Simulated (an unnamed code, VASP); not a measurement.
# One calculation of SrWN2, two programs

File INCAR:

```
SYSTEM = SrWN2
ALGO     = Normal         ! electronic algorithm
EDIFF    = 1E-6           ! SCF threshold, eV
ENCUT    = 520            ! plane-wave cutoff, eV
GGA      = PE             ! functional
ISIF     = 2              ! what is computed and relaxed
ISMEAR   = 0              ! smearing method
LASPH    = .TRUE.         ! aspherical terms in the spheres
LCHARG   = .TRUE.         ! write CHGCAR
LELF     = .TRUE.         ! ELF
LREAL    = .FALSE.        ! projectors in reciprocal space
LVHAR    = .TRUE.       
LWAVE    = .FALSE.        ! write WAVECAR
NBANDS   = 25             ! bands
NELM     = 60             ! most SCF steps
PREC     = Accurate       ! precision mode
SIGMA    = 0.1            ! smearing width, eV
```

KPOINTS

```
k-points
0
G
  6 6 6
  0 0 0
```

POSCAR

```
SrWN2
1.0
    1.4696493000      0.8485024200      7.4732507500
   -1.4696493000      0.8485024200      7.4732507500
    0.0000000000     -1.6970048400      7.4732507500
Sr W N
1 1 2
Direct
    0.0000000000      0.0000000000      0.0000000000
    0.5000000000      0.5000000000      0.5000000000
    0.8873343500      0.8873343500      0.8873343500
    0.1126656500      0.1126656500      0.1126656500
```

Input for the unnamed code:

```yaml
crystal:
  lattice:
    - [1.4696493, 0.84850242, 7.47325075]
    - [-1.4696493, 0.84850242, 7.47325075]
    - [0.0, -1.69700484, 7.47325075]
  atoms:
    - { symbol: Sr, position: [0.0, 0.0, 0.0] }
    - { symbol: W, position: [0.5, 0.5, 0.5] }
    - { symbol: "N", position: [0.88733435, 0.88733435, 0.88733435] }
    - { symbol: "N", position: [0.11266565, 0.11266565, 0.11266565] }
basis:
  ecutwfc: 420
kpoints:
  mp_grid: { grid: [6, 6, 6] }
hamiltonian:
  xc: pbe
scf:
  occupations: { method: gaussian, width: 0.1 }
  lower_state_search: "off"
output:
  forces: true
  stress: true
  eigenvalues: true
```

Alike in both runs: task single point; functional PBE; k mesh 6 × 6 × 6; occupations gaussian, width 0.1 eV; no spin polarisation.

```csv
,VASP,unnamed code
version,VASP 6.6.1,unnamed code
potentials or method,"VASP PAW PBE potentials, release 64 (Sr_sv, W_sv, N)","scalar-relativistic, plane waves, PAW"
plane-wave cutoff (eV),520,420
valence electrons in the cell,34,34
```

VASP gave:

```
gap on the k mesh at the Fermi level (eV)                     : none
pressure (GPa)                                                : 13.5
traceless stress, the component that is largest in VASP (GPa) : -27.08
rms of the force components (eV/Å)                            : 0.091
```

Problem. Estimate the unnamed code's values.

Solution. gap on the k mesh at the Fermi level (eV): none; pressure (GPa): 12.4; traceless stress, the component that is largest in VASP (GPa): -27.14; rms of the force components (eV/Å): 0.111.

Atom by atom the forces differ by 0.020 eV/Å (rms over components). A gap of «none» marks a metal or a gap that the smearing closes.

The k mesh is coarse, so the values compare programs but aren't converged. Spin-orbit coupling is off throughout.

Run times:

|  | unnamed code | VASP |
| --- | --- | --- |
| wall time | 2.3 s | not given |
| run on | 1 thread | 1 core |
| processor | Intel Xeon at 2.7 GHz | Intel Xeon Platinum 8559C (Emerald Rapids) |
| launch command | `dft run input.yaml --threads 1 --pin off --max-ram 2560MiB --backend cpu --events-out ev --progress --plain --runs-dir out` | `mpirun -np 1 vasp_std > vasp.out` |

Each run was timed once on a host shared with other jobs, which can slow it. A run may also have computed things that aren't shown. The unnamed code was a development build.
